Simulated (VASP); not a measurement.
# InGaAs2 (an interface model) in VASP: single point with PBEsol

Aim: the single point of InGaAs2 (an interface model) with PBEsol.

Program: VASP 6.6.1. These are calculated values, not measurements. Logs are shortened: lines on timing, memory, paths and dates and some standing lists are left out, and cuts for length are marked.

## Step 1: The cell of the first run

The cell holds layers of an interface, 20 atoms: a = 4.002 Å, b = 4.002 Å, c = 30.170 Å, α = 90.00°, β = 90.00°, γ = 90.00°.

## Step 2: Single point, PBEsol

INCAR reads:

```
SYSTEM = InGaAs2
ALGO = Normal
EDIFF = 1E-6
ENCUT = 400
GGA = PS
GGA_COMPAT = .False.
ISIF = 2
ISMEAR = -1
LASPH = .True.
LCHARG = .False.
LREAL = .False.
LWAVE = .False.
NBANDS = 106
NELM = 120
PREC = Accurate
SIGMA = 0.05
```

KPOINTS reads:

```
k-points
0
Gamma
  6 6 1
  0 0 0
```

POSCAR reads:

```
InGaAs2
1.0
    2.8300000000      2.8300000000      0.0000000000
   -2.8300000000      2.8300000000      0.0000000000
    0.0000000000      0.0000000000     30.1696010000
Ga In As
5 5 10
Direct
    0.0000000000      0.0000000000      0.0000000000
    0.0000000000      0.0000000000      0.1876060000
    0.0000000000      0.0000000000      0.3752120000
    0.5000000000      0.5000000000      0.0938030000
    0.5000000000      0.5000000000      0.2814090000
    0.0000000000      0.0000000000      0.5752120000
    0.0000000000      0.0000000000      0.7876060000
    0.5000000000      0.5000000000      0.4690150000
    0.5000000000      0.5000000000      0.6814090000
    0.5000000000      0.5000000000      0.8938030000
    0.5000000000      0.0000000000      0.0469020000
    0.5000000000      0.0000000000      0.2345080000
    0.5000000000      0.0000000000      0.4221140000
    0.5000000000      0.0000000000      0.6283110000
    0.5000000000      0.0000000000      0.8407050000
    0.0000000000      0.5000000000      0.1407050000
    0.0000000000      0.5000000000      0.3283110000
    0.0000000000      0.5000000000      0.5221140000
    0.0000000000      0.5000000000      0.7345080000
    0.0000000000      0.5000000000      0.9469020000
```

Potentials or basis: VASP PAW PBE potentials, release 64 (Ga_d, In_d, As).

The run is started by

```bash
cat potpaw_PBE.64/Ga_d/POTCAR potpaw_PBE.64/In_d/POTCAR potpaw_PBE.64/As/POTCAR > POTCAR
mpirun -np 1 vasp_std > vasp.out
```

OUTCAR:

```text
SYSTEM = InGaAs2
   EDIFF = 1E-6
   ENCUT = 400
   GGA = PS
   ISIF = 2
   ISMEAR = -1
   LASPH = .True.
   LREAL = .False.
   NELM = 120
   PREC = Accurate

 ion  position               nearest neighbor table
   1  0.000  0.000  0.000-  11 2.45  11 2.45  20 2.56  20 2.56
   2  0.000  0.000  0.188-  16 2.45  16 2.45  12 2.45  12 2.45
   3  0.000  0.000  0.375-  17 2.45  17 2.45  13 2.45  13 2.45
   4  0.500  0.500  0.094-  11 2.45  11 2.45  16 2.45  16 2.45
   5  0.500  0.500  0.281-  12 2.45  12 2.45  17 2.45  17 2.45
   6  0.000  0.000  0.575-  18 2.56  18 2.56  14 2.56  14 2.56
[... 12 lines left out ...]
  19  0.000  0.500  0.735-   7 2.56   7 2.56   9 2.56   9 2.56
  20  0.000  0.500  0.947-   1 2.56   1 2.56  10 2.56  10 2.56

  LATTYP: Found a simple tetragonal cell.
 ALAT       =     4.0022243815
 C/A-ratio  =     7.5382082872

  Lattice vectors:

 A1 = (   2.8300000000,   2.8300000000,   0.0000000000)
 A2 = (  -2.8300000000,   2.8300000000,   0.0000000000)
 A3 = (   0.0000000000,   0.0000000000,  30.1696010000)

Analysis of symmetry for initial positions (statically):
=====================================================================
 Subroutine PRICEL returns:
 Original cell was already a primitive cell.

 Routine SETGRP: Setting up the symmetry group for a
 simple tetragonal supercell.

 Subroutine GETGRP returns: Found  4 space group operations
 (whereof  4 operations were pure point group operations)
 out of a pool of 16 trial point group operations.

The static configuration has the point symmetry C_2v.

Analysis of symmetry for dynamics (positions and initial velocities):
=====================================================================
 Subroutine PRICEL returns:
 Original cell was already a primitive cell.

 Routine SETGRP: Setting up the symmetry group for a
 simple tetragonal supercell.

 Subroutine GETGRP returns: Found  4 space group operations
 (whereof  4 operations were pure point group operations)
 out of a pool of 16 trial point group operations.

The dynamic configuration has the point symmetry C_2v.

 Subroutine INISYM returns: Found  4 space group operations
 (whereof  4 operations are pure point group operations),
 and found     1 'primitive' translations

----------------------------------------------------------------------------------------

                                     Primitive cell

  volume of cell :     483.2506

  direct lattice vectors                    reciprocal lattice vectors
     2.830000000  2.830000000  0.000000000     0.176678445  0.176678445  0.000000000
    -2.830000000  2.830000000  0.000000000    -0.176678445  0.176678445  0.000000000
     0.000000000  0.000000000 30.169601000     0.000000000  0.000000000  0.033145947

  length of vectors
     4.002224382  4.002224382 30.169601000     0.249861053  0.249861053  0.033145947

  position of ions in fractional coordinates (direct lattice)
     0.000000000  0.000000000  0.000000000
     0.000000000  0.000000000  0.187606000
     0.000000000  0.000000000  0.375212000
     0.500000000  0.500000000  0.093803000
     0.500000000  0.500000000  0.281409000
     0.000000000  0.000000000  0.575212000
[... 12 lines left out ...]
     0.000000000  0.500000000  0.734508000
     0.000000000  0.500000000  0.946902000

  ion indices of the primitive-cell ions
   primitive index   ion index
                 1           1
                 2           2
                 3           3
                 4           4
                 5           5
                 6           6
[... 12 lines left out ...]
                19          19
                20          20

----------------------------------------------------------------------------------------

 KPOINTS: k-points

Automatic generation of k-mesh.
 Grid dimensions read from file:
 generate k-points for:    6    6    1

 Generating k-lattice:

  Cartesian coordinates                     Fractional coordinates (reciprocal lattice)
     0.029446408  0.029446408  0.000000000     0.166666667  0.000000000  0.000000000
    -0.029446408  0.029446408  0.000000000     0.000000000  0.166666667  0.000000000
     0.000000000  0.000000000  0.033145947     0.000000000  0.000000000  1.000000000

  Length of vectors
     0.041643509  0.041643509  0.033145947

  Shift w.r.t. Gamma in fractional coordinates (k-lattice)
     0.000000000  0.000000000  0.000000000

 Subroutine IBZKPT returns following result:
 ===========================================

 Found     16 irreducible k-points:

 Following reciprocal coordinates:
            Coordinates               Weight
  0.000000  0.000000  0.000000      1.000000
  0.166667  0.000000  0.000000      2.000000
  0.000000  0.166667  0.000000      2.000000
  0.333333  0.000000  0.000000      2.000000
  0.000000  0.333333  0.000000      2.000000
  0.500000  0.000000  0.000000      1.000000
[... 8 lines left out ...]
 -0.333333  0.500000  0.000000      2.000000
  0.500000  0.500000  0.000000      1.000000
   k-points           NKPTS =     16   k-points in BZ     NKDIM =     16   number of bands    NBANDS=    106
   number of dos      NEDOS =    301   number of ions     NIONS =     20
   total plane-waves  NPLWV = 156800
   dimension x,y,z NGX =    28 NGY =   28 NGZ =  200
   dimension x,y,z NGXF=    56 NGYF=   56 NGZF=  400
   ions per type =               5   5  10
   NGX,Y,Z   is equivalent  to a cutoff of  11.63, 11.63, 11.02 a.u.
   NGXF,Y,Z  is equivalent  to a cutoff of  23.26, 23.26, 22.04 a.u.
 SYSTEM =  InGaAs2
   PREC   = accura    normal or accurate (medium, high low for compatibility)
   ISTART =      0    job   : 0-new  1-cont  2-samecut
   ICHARG =      2    charge: 1-file 2-atom 10-const
   ISPIN  =      1    spin polarized calculation?
   LNONCOLLINEAR =      F non collinear calculations
   LSORBIT =      F    spin-orbit coupling
   LASPH  =      T    aspherical Exc in radial PAW
   ENCUT  =  400.0 eV  29.40 Ry    5.42 a.u.   6.53  6.53 49.20*2*pi/ulx,y,z
   NELM   =    120;   NELMIN=  2; NELMDL= -5     # of ELM steps
   EDIFF  = 0.1E-05   stopping-criterion for ELM
   LREAL  =      F    real-space projection
   EDIFFG = 0.1E-04   stopping-criterion for IOM
   NSW    =      0    number of steps for IOM
   IBRION =     -1    ionic relax: 0-MD 1-quasi-New 2-CG
   NFREE  =      0    steps in history (QN), initial steepest desc. (CG)
   ISIF   =      2    stress and relaxation
   ISYM   =      2    0-nonsym 1-usesym 2-fastsym
   POTIM  = 0.5000    time-step for ionic-motion
   TEBEG  =    0.0;   TEEND  =   0.0 temperature during run
   PSTRESS=    0.0 pullay stress
   NELECT =     180.0000    total number of electrons
   NUPDOWN=      -1.0000    fix difference up-down
   EMIN   =  10.00;   EMAX   =-10.00  energy-range for DOS
   EFERMI =   0.00;   METHOD = LEGACY
   ISMEAR =    -1;   SIGMA  =   0.05  broadening in eV -4-tet -1-fermi 0-gaus
   EFERMI_NEDOS =   21; number of points for ismear=-14 and -15
   IALGO  =     38    algorithm
   IMIX   =      4    mixing-type and parameters
     AMIX     =   0.40;   BMIX     =  1.00
     AMIX_MAG =   1.60;   BMIX_MAG =  1.00
  volume/ion in A,a.u.               =      24.16       163.06
  Fermi-wavevector in a.u.,A,eV,Ry     =   1.177899  2.225907 18.877361  1.387447
  Thomas-Fermi vector in A             =   2.314238
   LORBIT       =      0    0 simple, 1 ext, 2 COOP (PROOUT), +10 PAW based schemes
   GGA     = PS    functional components
   LHFCALC =     F    Hartree Fock is set to
   AEXX    =    0.0000 exact exchange contribution
   IVDW    =     0    specifies the selected vdW correction
   LEPSILON=     F    determine dielectric tensor
   LRPA    =     F    only Hartree local field effects (RPA)
 non-spin polarized calculation
  energy-cutoff  :      400.00
  volume of cell :      483.25
 maximum number of plane-waves:      8875
 NGX is ok and might be reduce to    28
   NGX = 13   NGY = 13   NGZ = 99

 number of electron     180.0000100 magnetization

 Free energy of the ion-electron system (eV)
  ---------------------------------------------------
  ext. energy  EPLUGINS =         0.00000000
  ---------------------------------------------------
  free energy    TOTEN  =       -86.67663276 eV

  energy without entropy =      -86.66890468  energy(sigma->0) =      -86.67276872

 E-fermi :   4.8141     XC(G=0):  -9.6864

 val. band max:        4.7639756725   @ k =   0.0000   0.0000   0.0000
 cond. band min:       5.4634848771   @ k =   0.0000   0.5000   0.0000
 fundamental gap:      0.6995092046
 Fermi energy:         4.8141046662

 k-point     1 :       0.0000    0.0000    0.0000
  band No.  band energies     occupation
      1     -10.5159      2.00000
      2     -10.4890      2.00000
      3     -10.4548      2.00000
      4     -10.4136      2.00000
      5     -10.4130      2.00000
      6     -10.4111      2.00000
[... 94 lines left out ...]
    101       7.0550      0.00000
    102       7.1626      0.00000

 k-point     2 :       0.1667    0.0000    0.0000
  band No.  band energies     occupation
      1     -10.5121      2.00000
      2     -10.4859      2.00000
      3     -10.4579      2.00000
      4     -10.4335      2.00000
      5     -10.4097      2.00000
      6     -10.4090      2.00000
[... 1459 lines left out ...]
    101       7.2764      0.00000
    102       7.2867      0.00000

 k-point    16 :       0.5000    0.5000    0.0000
  band No.  band energies     occupation
      1     -10.5352      2.00000
      2     -10.5204      2.00000
      3     -10.5003      2.00000
      4     -10.4994      2.00000
      5     -10.4633      2.00000
      6     -10.3791      2.00000
[... 94 lines left out ...]
    101       6.7475      0.00000
    102       6.8511      0.00000
 [bands above 102 left out]

------------------------ aborting loop because EDIFF is reached ----------------------------------------

  FORCE on cell =-STRESS in cart. coord.  units (eV):
  Direction    XX          YY          ZZ          XY          YZ          ZX
  --------------------------------------------------------------------------------------
  -------------------------------------------------------------------------------------
  Total       14.0372228     14.0372228      4.5252215     -0.8811095      0.0000000      0.0000000
  in kB       46.5392460     46.5392460     15.0029960     -2.9212453      0.0000000      0.0000000
  external PRESSURE =      36.0271627 kB  Pullay stress =       0.0000000 kB

 VOLUME and BASIS-vectors are now :
 -----------------------------------------------------------------------------
  energy-cutoff  :      400.00
  volume of cell :      483.25
      direct lattice vectors                 reciprocal lattice vectors
     2.830000000  2.830000000  0.000000000     0.176678445  0.176678445  0.000000000
    -2.830000000  2.830000000  0.000000000    -0.176678445  0.176678445  0.000000000
     0.000000000  0.000000000 30.169601000     0.000000000  0.000000000  0.033145947

 POSITION                                       TOTAL-FORCE (eV/Angst)
 -----------------------------------------------------------------------------------
      0.00000      0.00000      0.00000         0.000000      0.000000     -1.053032
      0.00000      0.00000      5.66000         0.000000     -0.000000      0.003991
      0.00000      0.00000     11.32000         0.000000      0.000000     -0.103145
      0.00000      2.83000      2.83000         0.000000      0.000000      0.019380
      0.00000      2.83000      8.49000         0.000000      0.000000     -0.004422
      0.00000      0.00000     17.35392        -0.000000      0.000000     -0.029960
[... 12 lines left out ...]
     -1.41500      1.41500     22.15981         0.000000      0.000000      0.000192
     -1.41500      1.41500     28.56766         0.000000      0.000000      1.328982
 -----------------------------------------------------------------------------------
    total drift:                               -0.000000      0.000000     -0.000686

  FREE ENERGIE OF THE ION-ELECTRON SYSTEM (eV)
  ---------------------------------------------------
  free  energy   TOTEN  =       -86.6766327645 eV

  energy  without entropy=      -86.6689046806  energy(sigma->0) =      -86.67276872
```

It took 27 min on 1 thread of Intel Xeon 8259CL, shared host; peak memory 0.64 GiB.

What came out:

| Quantity | Value |
| --- | --- |
| Free energy | -86.6766 eV |
| Pressure | 3.6 GPa |
| Largest force | 1.681 eV/Å |
| Band gap on the k mesh | 0.01 eV |

Forces in eV/Å, atoms in the order of the input:
```
Ga   0.000  0.000 -1.053
Ga   0.000  0.000  0.004
Ga   0.000  0.000 -0.103
Ga   0.000  0.000  0.019
Ga   0.000  0.000 -0.004
In   0.000  0.000 -0.030
In   0.000  0.000  0.006
In   0.000  0.000  1.422
In   0.000  0.000 -0.008
In   0.000  0.000  0.088
As   0.000  0.000 -0.096
As   0.000  0.000  0.000
As   0.000  0.000 -1.681
As   0.000  0.000  0.012
As   0.000  0.000 -0.012
As   0.000  0.000 -0.004
As   0.000  0.000  0.005
As   0.000  0.000  0.106
As   0.000  0.000  0.000
As   0.000  0.000  1.329
```

Caveat: the smearing spreads over this small gap; semilocal functionals underestimate gaps, and a narrow one can read as zero; the PAW data sets were made with another functional, which shifts forces and pressure a little; spin-orbit coupling is left out, which moves the levels of the heavy elements.

The gap in the log of VASP goes by the Fermi energy; the results here count the filled bands.